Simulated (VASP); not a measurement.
# Na3LaO3 (Pm-3m) in VASP: notebook

The runs below take Na3LaO3 through relaxation of cell and atoms, single point, with PBE.

Everything below comes from runs of VASP 6.6.1. Logs are shortened: lines on timing, memory, paths and dates and some standing lists are left out, and cuts for length are marked.

## (1) The cell of the first run

The structure is cubic, space group Pm-3m (No. 221). Conventional cell: a = 4.913 Å, b = 4.913 Å, c = 4.913 Å, α = 90.00°, β = 90.00°, γ = 90.00°. Na (site symmetry 4/mmm) has 4 O at 2.46 Å within 3.2 Å. Within 3.2 Å of La (site symmetry m-3m) lie 6 O at 2.46 Å. O (site symmetry 4/mmm) has 4 Na at 2.46 Å and 2 La at 2.46 Å within 3.2 Å.

The cell was generated, and may not be a known phase.

## (2) Relaxation of cell and atoms, PBE

File INCAR:

```
PREC = Accurate ; ENCUT = 600
EDIFF = 1E-7 ; ISMEAR = 0
SIGMA = 0.15 ; LREAL = False
LASPH = True ; NELM = 200
ALGO = Normal ; ISIF = 3
LWAVE = False ; LCHARG = False
GGA = PE ; IBRION = 2
NSW = 36 ; EDIFFG = -0.08
GGA_COMPAT = False ; NELMIN = 4
LMAXMIX = 6
```

File KPOINTS:

```
Automatic mesh
0
Gamma
  3 3 3
```

File POSCAR:

```
Na3LaO3
1.0
    4.9127773600      0.0000000000      0.0000000000
    0.0000000000      4.9127773600      0.0000000000
    0.0000000000      0.0000000000      4.9127773600
Na La O
3 1 3
Direct
    0.0000000000      0.5000000000      0.5000000000
    0.5000000000      0.0000000000      0.5000000000
    0.5000000000      0.5000000000      0.0000000000
    0.0000000000      0.0000000000      0.0000000000
    0.5000000000      0.0000000000      0.0000000000
    0.0000000000      0.5000000000      0.0000000000
    0.0000000000      0.0000000000      0.5000000000
```

Potentials or basis: VASP PAW PBE potentials, release 64 (Na_pv, La, O).

Command:

```sh
$ cat potpaw_PBE.64/Na_pv/POTCAR potpaw_PBE.64/La/POTCAR potpaw_PBE.64/O/POTCAR > POTCAR
$ mpirun -np 1 vasp_std > vasp.out
```

OUTCAR:

```text
PREC = Accurate
   ENCUT = 600
   EDIFF = 1E-7
   ISMEAR = 0
   LREAL = False
   LASPH = True
   NELM = 200
   ISIF = 3
   GGA = PE
   IBRION = 2
   NSW = 36
   EDIFFG = -0.08
   NELMIN = 4

 ion  position               nearest neighbor table
   1  0.000  0.500  0.500-
   2  0.500  0.000  0.500-
   3  0.500  0.500  0.000-
   4  0.000  0.000  0.000-   5 2.46   6 2.46   7 2.46   7 2.46   6 2.46   5 2.46
   5  0.500  0.000  0.000-   4 2.46   4 2.46
   6  0.000  0.500  0.000-   4 2.46   4 2.46
   7  0.000  0.000  0.500-   4 2.46   4 2.46

  LATTYP: Found a simple cubic cell.
 ALAT       =     4.9127773600

  Lattice vectors:

 A1 = (   4.9127773600,   0.0000000000,   0.0000000000)
 A2 = (   0.0000000000,   4.9127773600,   0.0000000000)
 A3 = (   0.0000000000,   0.0000000000,   4.9127773600)

Analysis of symmetry for initial positions (statically):
=====================================================================
 Subroutine PRICEL returns:
 Original cell was already a primitive cell.

 Routine SETGRP: Setting up the symmetry group for a
 simple cubic supercell.

 Subroutine GETGRP returns: Found 48 space group operations
 (whereof 48 operations were pure point group operations)
 out of a pool of 48 trial point group operations.

The static configuration has the point symmetry O_h .

Analysis of symmetry for dynamics (positions and initial velocities):
=====================================================================
 Subroutine PRICEL returns:
 Original cell was already a primitive cell.

 Routine SETGRP: Setting up the symmetry group for a
 simple cubic supercell.

 Subroutine GETGRP returns: Found 48 space group operations
 (whereof 48 operations were pure point group operations)
 out of a pool of 48 trial point group operations.

The dynamic configuration has the point symmetry O_h .

 Subroutine INISYM returns: Found 48 space group operations
 (whereof 48 operations are pure point group operations),
 and found     1 'primitive' translations

----------------------------------------------------------------------------------------

                                     Primitive cell

  volume of cell :     118.5718

  direct lattice vectors                    reciprocal lattice vectors
     4.912777360  0.000000000  0.000000000     0.203550848  0.000000000  0.000000000
     0.000000000  4.912777360  0.000000000     0.000000000  0.203550848  0.000000000
     0.000000000  0.000000000  4.912777360     0.000000000  0.000000000  0.203550848

  length of vectors
     4.912777360  4.912777360  4.912777360     0.203550848  0.203550848  0.203550848

  position of ions in fractional coordinates (direct lattice)
     0.000000000  0.500000000  0.500000000
     0.500000000  0.000000000  0.500000000
     0.500000000  0.500000000  0.000000000
     0.000000000  0.000000000  0.000000000
     0.500000000  0.000000000  0.000000000
     0.000000000  0.500000000  0.000000000
     0.000000000  0.000000000  0.500000000

  ion indices of the primitive-cell ions
   primitive index   ion index
                 1           1
                 2           2
                 3           3
                 4           4
                 5           5
                 6           6
                 7           7

----------------------------------------------------------------------------------------

 KPOINTS: Automatic mesh

Automatic generation of k-mesh.
 Grid dimensions read from file:
[... 55 lines left out ...]
   NELECT =      50.0000    total number of electrons
   NUPDOWN=      -1.0000    fix difference up-down
   EMIN   =  10.00;   EMAX   =-10.00  energy-range for DOS
   EFERMI =   0.00;   METHOD = LEGACY
   ISMEAR =     0;   SIGMA  =   0.15  broadening in eV -4-tet -1-fermi 0-gaus
   EFERMI_NEDOS =   21; number of points for ismear=-14 and -15
   IALGO  =     38    algorithm
   IMIX   =      4    mixing-type and parameters
     AMIX     =   0.40;   BMIX     =  1.00
     AMIX_MAG =   1.60;   BMIX_MAG =  1.00
  volume/ion in A,a.u.               =      16.94       114.31
  Fermi-wavevector in a.u.,A,eV,Ry     =   1.227640  2.319903 20.505345  1.507100
  Thomas-Fermi vector in A             =   2.362596
   LORBIT       =      0    0 simple, 1 ext, 2 COOP (PROOUT), +10 PAW based schemes
   GGA     = PE    functional components
   LHFCALC =     F    Hartree Fock is set to
   AEXX    =    0.0000 exact exchange contribution
   IVDW    =     0    specifies the selected vdW correction
   LEPSILON=     F    determine dielectric tensor
   LRPA    =     F    only Hartree local field effects (RPA)
 conjugate gradient relaxation of ions
 non-spin polarized calculation
 Gauss-broadening in eV      SIGMA  =   0.15
  energy-cutoff  :      600.00
  volume of cell :      118.57
 maximum number of plane-waves:      3972
 NGX is ok and might be reduce to    40

--------------------------------------- Ionic step        1  -------------------------------------------

 number of electron      50.0000012 magnetization

 Free energy of the ion-electron system (eV)
  ---------------------------------------------------
  ext. energy  EPLUGINS =         0.00000000
  ---------------------------------------------------
  free energy    TOTEN  =       -38.01404316 eV

  energy without entropy =      -38.01404289  energy(sigma->0) =      -38.01404303

------------------------ aborting loop because EDIFF is reached ----------------------------------------

  FORCE on cell =-STRESS in cart. coord.  units (eV):
  Direction    XX          YY          ZZ          XY          YZ          ZX
  --------------------------------------------------------------------------------------
  -------------------------------------------------------------------------------------
  Total       -0.5975965     -0.5975965     -0.5975965     -0.0000000     -0.0000000      0.0000000
  in kB       -8.0749037     -8.0749037     -8.0749037     -0.0000000     -0.0000000      0.0000000
  external PRESSURE =      -8.0749037 kB  Pullay stress =       0.0000000 kB

 VOLUME and BASIS-vectors are now :
 -----------------------------------------------------------------------------
  energy-cutoff  :      600.00
  volume of cell :      118.57
      direct lattice vectors                 reciprocal lattice vectors
     4.912777360  0.000000000  0.000000000     0.203550848  0.000000000  0.000000000
     0.000000000  4.912777360  0.000000000     0.000000000  0.203550848  0.000000000
     0.000000000  0.000000000  4.912777360     0.000000000  0.000000000  0.203550848

 POSITION                                       TOTAL-FORCE (eV/Angst)
 -----------------------------------------------------------------------------------
      0.00000      2.45639      2.45639         0.000000      0.000000      0.000000
      2.45639      0.00000      2.45639         0.000000      0.000000      0.000000
      2.45639      2.45639      0.00000         0.000000      0.000000      0.000000
      0.00000      0.00000      0.00000         0.000000      0.000000      0.000000
      2.45639      0.00000      0.00000         0.000000      0.000000      0.000000
      0.00000      2.45639      0.00000         0.000000      0.000000      0.000000
      0.00000      0.00000      2.45639         0.000000      0.000000      0.000000
 -----------------------------------------------------------------------------------
    total drift:                                0.000000      0.000000     -0.000000

  FREE ENERGIE OF THE ION-ELECTRON SYSTEM (eV)
  ---------------------------------------------------
  free  energy   TOTEN  =       -38.0140431588 eV

  energy  without entropy=      -38.0140428927  energy(sigma->0) =      -38.01404303

--------------------------------------- Ionic step        2  -------------------------------------------

 number of electron      50.0000021 magnetization

 Free energy of the ion-electron system (eV)
  ---------------------------------------------------
  ext. energy  EPLUGINS =         0.00000000
  ---------------------------------------------------
  free energy    TOTEN  =       -38.01741972 eV

  energy without entropy =      -38.01741933  energy(sigma->0) =      -38.01741953

 E-fermi :   3.1029     XC(G=0):  -8.9052

 val. band max:        2.5646828083   @ k =   0.0000   0.0000   0.0000
 cond. band min:       3.5713673447   @ k =   0.0000   0.0000   0.0000
 fundamental gap:      1.0066845364
 Fermi energy:         3.1028752094

 k-point     1 :       0.0000    0.0000    0.0000
  band No.  band energies     occupation
      1     -26.9519      2.00000
      2     -20.2468      2.00000
      3     -20.2468      2.00000
      4     -20.2468      2.00000
      5     -20.0335      2.00000
      6     -20.0335      2.00000
[... 121 lines left out ...]
     29       7.9804      0.00000
     30       8.0960      0.00000

------------------------ aborting loop because EDIFF is reached ----------------------------------------

  FORCE on cell =-STRESS in cart. coord.  units (eV):
  Direction    XX          YY          ZZ          XY          YZ          ZX
  --------------------------------------------------------------------------------------
  -------------------------------------------------------------------------------------
  Total        0.0538893      0.0538893      0.0538893      0.0000000     -0.0000000      0.0000000
  in kB        0.7372402      0.7372402      0.7372402      0.0000000     -0.0000000      0.0000000
  external PRESSURE =       0.7372402 kB  Pullay stress =       0.0000000 kB

 VOLUME and BASIS-vectors are now :
 -----------------------------------------------------------------------------
  energy-cutoff  :      600.00
  volume of cell :      117.11
      direct lattice vectors                 reciprocal lattice vectors
     4.892543989 -0.000000000  0.000000000     0.204392644  0.000000000  0.000000000
    -0.000000000  4.892543989 -0.000000000     0.000000000  0.204392644  0.000000000
    -0.000000000 -0.000000000  4.892543989    -0.000000000  0.000000000  0.204392644

 POSITION                                       TOTAL-FORCE (eV/Angst)
 -----------------------------------------------------------------------------------
     -0.00000      2.44627      2.44627        -0.000000      0.000000      0.000000
      2.44627     -0.00000      2.44627         0.000000      0.000000      0.000000
      2.44627      2.44627      0.00000         0.000000     -0.000000      0.000000
      0.00000      0.00000      0.00000         0.000000     -0.000000      0.000000
      2.44627     -0.00000      0.00000         0.000000     -0.000000      0.000000
     -0.00000      2.44627     -0.00000         0.000000     -0.000000      0.000000
     -0.00000     -0.00000      2.44627         0.000000      0.000000      0.000000
 -----------------------------------------------------------------------------------
    total drift:                                0.000000      0.000000     -0.000000

  FREE ENERGIE OF THE ION-ELECTRON SYSTEM (eV)
  ---------------------------------------------------
  free  energy   TOTEN  =       -38.0174197211 eV

  energy  without entropy=      -38.0174193322  energy(sigma->0) =      -38.01741953

 reached required accuracy - stopping structural energy minimisation
```

Wall time 85 s (1 thread of Intel Xeon 8481C, shared host); peak memory 0.25 GiB.

Results:

- Free energy: -38.0174 eV
- Relaxed volume: 16.73 Å³/atom
- Relaxed cell: a = 4.893 Å, b = 4.893 Å, c = 4.893 Å, α = 90.00°, β = 90.00°, γ = 90.00°
- Space group after relaxing (to 0.1 Å): Pm-3m (No. 221)
- Energy gained by relaxing: 0.5 meV/atom
- Ionic steps: 2
- Pressure after relaxing: 0.1 GPa
- Band gap on the k mesh: 1.01 eV

The path:
```csv
step,energy change (eV),largest force (eV/Å),pressure (GPa),volume (Å³)
1,0.0000,0.0000,-0.81,118.57
2,-0.0034,0.0000,0.07,117.11
```

Final structure:
```
Na La O
1.0
     4.89254    0.00000    0.00000
     0.00000    4.89254    0.00000
     0.00000    0.00000    4.89254
Na La O
3 1 3
Direct
  0.00000 0.50000 0.50000
  0.50000 0.00000 0.50000
  0.50000 0.50000 0.00000
  0.00000 0.00000 0.00000
  0.50000 0.00000 0.00000
  0.00000 0.50000 0.00000
  0.00000 0.00000 0.50000
```

Caveat: the k points lie up to 0.43 Å⁻¹ apart in the final cell; spin-orbit coupling is left out, which moves the levels of the heavy elements.

(Part 1 of 2 ends here.)

The gap in the log of VASP goes by the Fermi energy; the results here count the filled bands.